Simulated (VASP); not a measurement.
Set up this calculation in VASP 6.6.1, as the native input.

```
Task                   : single point
Functional             : PBE
Potentials or basis    : VASP PAW PBE potentials, release 64 (B, P)
Cutoff                 : 520 eV
k mesh                 : 6 × 6 × 6
Occupations            : gaussian, width 0.2 eV
Spin                   : no spin polarisation
Dipole correction      : no
Further INCAR settings : ALGO = Normal; EDIFF = 1e-06; NBANDS = 38
```

The structure of BP2 lies in POSCAR:

```
BP2
1.0
   -3.1057446821     -3.1057446821      1.8894972982
   -3.1057446821      3.1057446821     -1.8894972982
    3.1057446821     -3.1057446821     -5.6684918946
B P
4 8
Direct
    1.0000000000      1.0000000000      1.0000000000
    1.0000000000      0.5000000000      0.5000000000
    0.5000000000      0.1250000000      0.6250000000
    0.5000000000      0.6250000000      0.1250000000
    0.2500000000      0.5625000000      0.8125000000
    0.2500000000      0.0625000000      0.3125000000
    0.2500000000      0.0625000000      0.8125000000
    0.2500000000      0.5625000000      0.3125000000
    0.7500000000      0.5625000000      0.8125000000
    0.7500000000      0.0625000000      0.3125000000
    0.7500000000      0.8125000000      0.5625000000
    0.7500000000      0.3125000000      0.0625000000
```

These files were run (other wordings do the same):

INCAR

```
  ALGO = Normal
  EDIFF = 1E-6
  ENCUT = 520
  GGA = PE
  ISIF = 2
  ISMEAR = 0
  LASPH = T
  LCHARG = F
  LREAL = F
  LWAVE = F
  NBANDS = 38
  NELM = 60
  PREC = Accurate
  SIGMA = 0.2
```

KPOINTS

```
k-points
0
Gamma
  6 6 6
```

Potentials or basis: VASP PAW PBE potentials, release 64 (B, P).

Run with:

```bash
$ cat potpaw_PBE.64/B/POTCAR potpaw_PBE.64/P/POTCAR > POTCAR
$ mpirun -np 1 vasp_std > vasp.out
```

Results of the run:

| Item | Value |
| --- | --- |
| Pressure | -0.2 GPa |
| Largest force | 0.023 eV/Å |
| Band gap on the k mesh | zero (bands 26 and 27 overlap by 1.94 eV) |

Run time: 13 min on 1 thread of AMD EPYC 7571, on a shared host, peak memory 0.38 GiB.
